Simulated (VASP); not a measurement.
# InF (zincblende type) (F-43m) in VASP: single point with PBE

Aim: the single point of InF (zincblende type) with PBE.

Everything below comes from runs of VASP 6.6.1. Logs are shortened: lines on timing, memory, paths and dates and some standing lists are left out, and cuts for length are marked.

### 1 The cell of the first run

Symmetry: F-43m, No. 216, cubic system. Conventional cell: a = 6.009 Å, b = 6.009 Å, c = 6.009 Å, α = 90.00°, β = 90.00°, γ = 90.00°. In (site symmetry -43m) has 4 F at 2.60 Å within 3.4 Å. F (site symmetry -43m) has 4 In at 2.60 Å within 3.4 Å.

### 2 Single point, PBE, non-collinear spin, zero start, spin-orbit coupling

INCAR

```
PREC = Accurate ; ENCUT = 520
EDIFF = 1E-6 ; ISMEAR = -1
SIGMA = 0.05 ; LREAL = False
LASPH = True ; NELM = 150
ALGO = Normal ; ISIF = 2
LWAVE = False ; LCHARG = False
MAGMOM = 0 0 0 0 0 0 ; LORBIT = 11
LSORBIT = True ; GGA_COMPAT = False
LORBMOM = True ; GGA = PE
NBANDS = 32
```

KPOINTS

```
Automatic mesh
0
Gamma
  13 13 13
```

POSCAR

```
InF
1.0
    0.0000000000      3.0044857670      3.0044857670
    3.0044857670      0.0000000000      3.0044857670
    3.0044857670      3.0044857670      0.0000000000
In F
1 1
Direct
    0.0000000000      0.0000000000      0.0000000000
    0.2500000000      0.2500000000      0.2500000000
```

Potentials or basis: VASP PAW PBE potentials, release 64 (In_d, F).

On the command line:

```bash
> cat potpaw_PBE.64/In_d/POTCAR potpaw_PBE.64/F/POTCAR > POTCAR
> mpirun -np 1 vasp_ncl > vasp.out
```

OUTCAR:

```text
PREC = Accurate
   ENCUT = 520
   EDIFF = 1E-6
   ISMEAR = -1
   LREAL = False
   LASPH = True
   NELM = 150
   ISIF = 2
   LORBIT = 11
   LSORBIT = True
   GGA = PE

 ion  position               nearest neighbor table
   1  0.000  0.000  0.000-   2 2.60   2 2.60   2 2.60   2 2.60
   2  0.250  0.250  0.250-   1 2.60   1 2.60   1 2.60   1 2.60

  LATTYP: Found a face centered cubic cell.
 ALAT       =     6.0089715340

  Lattice vectors:

 A1 = (   0.0000000000,   3.0044857670,   3.0044857670)
 A2 = (   3.0044857670,   0.0000000000,   3.0044857670)
 A3 = (   3.0044857670,   3.0044857670,   0.0000000000)

Analysis of symmetry for initial positions (statically):
=====================================================================
 Subroutine PRICEL returns:
 Original cell was already a primitive cell.

 Routine SETGRP: Setting up the symmetry group for a
 face centered cubic supercell.

 Subroutine GETGRP returns: Found 24 space group operations
 (whereof 24 operations were pure point group operations)
 out of a pool of 48 trial point group operations.

The static configuration has the point symmetry T_d .

Analysis of symmetry for dynamics (positions and initial velocities):
=====================================================================
 Subroutine PRICEL returns:
 Original cell was already a primitive cell.

 Routine SETGRP: Setting up the symmetry group for a
 face centered cubic supercell.

 Subroutine GETGRP returns: Found 24 space group operations
 (whereof 24 operations were pure point group operations)
 out of a pool of 48 trial point group operations.

The dynamic configuration has the point symmetry T_d .

Analysis of structural, dynamic, and magnetic symmetry:
=====================================================================
 Subroutine PRICEL returns:
 Original cell was already a primitive cell.

 Routine SETGRP: Setting up the symmetry group for a
 face centered cubic supercell.

 Subroutine GETGRP returns: Found 24 space group operations
 (whereof 24 operations were pure point group operations)
 out of a pool of 48 trial point group operations.

The overall configuration has the point symmetry T_d .

 Subroutine INISYM returns: Found 24 space group operations
[... 1017 lines left out ...]
      0.00000      0.00000      0.00000        -0.000000     -0.000000     -0.000000
      1.50224      1.50224      1.50224         0.000000      0.000000      0.000000
 -----------------------------------------------------------------------------------
    total drift:                                0.000000      0.000000      0.000000

  FREE ENERGIE OF THE ION-ELECTRON SYSTEM (eV)
  ---------------------------------------------------
  free  energy   TOTEN  =        -7.4609018464 eV

  energy  without entropy=       -7.4609018460  energy(sigma->0) =       -7.46090185

 orbital moment (x)

 # of ion     p       d       tot
 ----------------------------------------
  1         0.000  -0.000   0.000
  2         0.000   0.000   0.000
 ----------------------------------------
            0.000  -0.000   0.000

 orbital moment (y)

 # of ion     p       d       tot
 ----------------------------------------
  1         0.000   0.000   0.000
  2        -0.000   0.000  -0.000
 ----------------------------------------
           -0.000   0.000   0.000

 orbital moment (z)

 # of ion     p       d       tot
 ----------------------------------------
  1         0.000   0.000   0.000
  2        -0.000   0.000  -0.000
 ----------------------------------------
           -0.000   0.000   0.000

 Spin-Orbit-Coupling matrix elements

 Ion:    1  E_soc:     -0.0445943
 l=   1
     0.0000000    -0.0011747    -0.0011747
    -0.0011747     0.0000000    -0.0011747
    -0.0011747    -0.0011747     0.0000000
 l=   2
     0.0000000    -0.0012531     0.0000000    -0.0012531    -0.0050046
    -0.0012531     0.0000000    -0.0037535    -0.0012531    -0.0012512
     0.0000000    -0.0037535     0.0000000    -0.0037535     0.0000000
    -0.0012531    -0.0012531    -0.0037535     0.0000000    -0.0012512
    -0.0050046    -0.0012512     0.0000000    -0.0012512     0.0000000
 l=   3
     0.0000000     0.0000000     0.0000000     0.0000000     0.0000000     0.0000000     0.0000000
     0.0000000     0.0000000     0.0000000     0.0000000     0.0000000     0.0000000     0.0000000
     0.0000000     0.0000000     0.0000000     0.0000000     0.0000000     0.0000000     0.0000000
     0.0000000     0.0000000     0.0000000     0.0000000     0.0000000     0.0000000     0.0000000
     0.0000000     0.0000000     0.0000000     0.0000000     0.0000000     0.0000000     0.0000000
     0.0000000     0.0000000     0.0000000     0.0000000     0.0000000     0.0000000     0.0000000
     0.0000000     0.0000000     0.0000000     0.0000000     0.0000000     0.0000000     0.0000000

 Ion:    2  E_soc:     -0.0006393
 l=   1
     0.0000000    -0.0001066    -0.0001066
    -0.0001066     0.0000000    -0.0001066
    -0.0001066    -0.0001066     0.0000000
 l=   2
     0.0000000     0.0000000     0.0000000     0.0000000     0.0000000
     0.0000000     0.0000000     0.0000000     0.0000000     0.0000000
     0.0000000     0.0000000     0.0000000     0.0000000     0.0000000
     0.0000000     0.0000000     0.0000000     0.0000000     0.0000000
     0.0000000     0.0000000     0.0000000     0.0000000     0.0000000
 l=   3
     0.0000000     0.0000000     0.0000000     0.0000000     0.0000000     0.0000000     0.0000000
     0.0000000     0.0000000     0.0000000     0.0000000     0.0000000     0.0000000     0.0000000
     0.0000000     0.0000000     0.0000000     0.0000000     0.0000000     0.0000000     0.0000000
     0.0000000     0.0000000     0.0000000     0.0000000     0.0000000     0.0000000     0.0000000
     0.0000000     0.0000000     0.0000000     0.0000000     0.0000000     0.0000000     0.0000000
     0.0000000     0.0000000     0.0000000     0.0000000     0.0000000     0.0000000     0.0000000
     0.0000000     0.0000000     0.0000000     0.0000000     0.0000000     0.0000000     0.0000000

 total charge

# of ion       s       p       d       tot
------------------------------------------
    1        1.179   0.148   9.857  11.184
    2        1.749   4.284   0.000   6.033
--------------------------------------------------
tot          2.928   4.433   9.857  17.217

 magnetization (x)

# of ion       s       p       d       tot
------------------------------------------
    1       -0.000   0.000  -0.000  -0.000
    2        0.000   0.000   0.000   0.000
--------------------------------------------------
tot         -0.000   0.000  -0.000  -0.000

 magnetization (y)

# of ion       s       p       d       tot
------------------------------------------
    1       -0.000   0.000   0.000  -0.000
    2        0.000   0.000   0.000   0.000
--------------------------------------------------
tot         -0.000   0.000   0.000  -0.000

 magnetization (z)

# of ion       s       p       d       tot
------------------------------------------
    1        0.000   0.000   0.000   0.000
    2       -0.000  -0.000   0.000  -0.000
--------------------------------------------------
tot          0.000   0.000   0.000   0.000
```

stdout:

```text
POSCAR found type information on POSCAR InF
 POSCAR found :  2 types and       2 ions
 scaLAPACK will be used
 LDA part: xc-table for (Slater+PW92), standard interpolation
 POSCAR, INCAR and KPOINTS ok, starting setup
 FFT: planning ... GRIDC
 FFT: planning ... GRID_SOFT
 FFT: planning ... GRID
 WAVECAR not read
 entering main loop
```

Wall time 3.2 min (1 thread of Intel Xeon 6975P-C (Granite Rapids), shared host); peak memory 0.52 GiB.

Results:

| Item | Value |
| --- | --- |
| Free energy | -7.4609 eV |
| Pressure | -0.1 GPa |
| Net moment | 0.00 μB per cell |
| Valence electrons inside the program's atomic spheres | In 11.18; F 6.03 |

Moments on the atoms (μB; x, y, z):
```
In  0.00 0.00 0.00
F   0.00 0.00 0.00
```
